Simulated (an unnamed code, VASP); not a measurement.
# SiHC: VASP beside the unnamed code

```xyz
3
Lattice="3.2599 0.0000 0.0000 -1.6299 2.8231 0.0000 0.0000 0.0000 2.8623" Properties=species:S:1:pos:R:3 pbc="T T T"
Si    0.0000    1.8821    1.4311
H     1.6299    0.9410    0.0000
C     1.6299    0.9410    1.4311
```

Alike in both runs: functional PBE; k mesh 6 × 6 × 6; occupations gaussian, width 0.1 eV; no spin polarisation.

The unnamed code relaxed the structure, and its values are those at the end. VASP's run is a single point on that final structure, the one shown.

|  | VASP | unnamed code |
| --- | --- | --- |
| version | VASP 6.6.1 | unnamed code |
| potentials or method | VASP PAW PBE potentials, release 64 (Si, H, C) | scalar-relativistic, plane waves, PAW |
| plane-wave cutoff (eV) | 520 | 420 |
| valence electrons in the cell | 9 | 9 |

VASP gave:

```
gap on the k mesh at the Fermi level (eV) : none
pressure (GPa)                            : -0.1
```

Question: Which values does the unnamed code return?

Answer: gap on the k mesh at the Fermi level (eV): none; pressure (GPa): 0.0.

A gap of «none» marks a metal or a gap that the smearing closes.

The k mesh is coarse, so the values compare programs but aren't converged.

How long it took:

|  | VASP | unnamed code |
| --- | --- | --- |
| wall time | not given | 30 s |
| run on | 1 core | 1 thread |
| processor | AMD EPYC 9R45 (Zen 5) | Intel Xeon at 2.7 GHz |
| launch command | `mpirun -np 1 vasp_std > vasp.out` | `dft run input.yaml --threads 1 --pin off --max-ram 2560MiB --backend cpu --events-out ev --progress --plain --runs-dir out` |

Each time is that of a single run on a host shared with other jobs, which can slow it. The unnamed code's time covers its whole relaxation, of 15 steps. The unnamed code was a development build. These times show the scale of the cost.
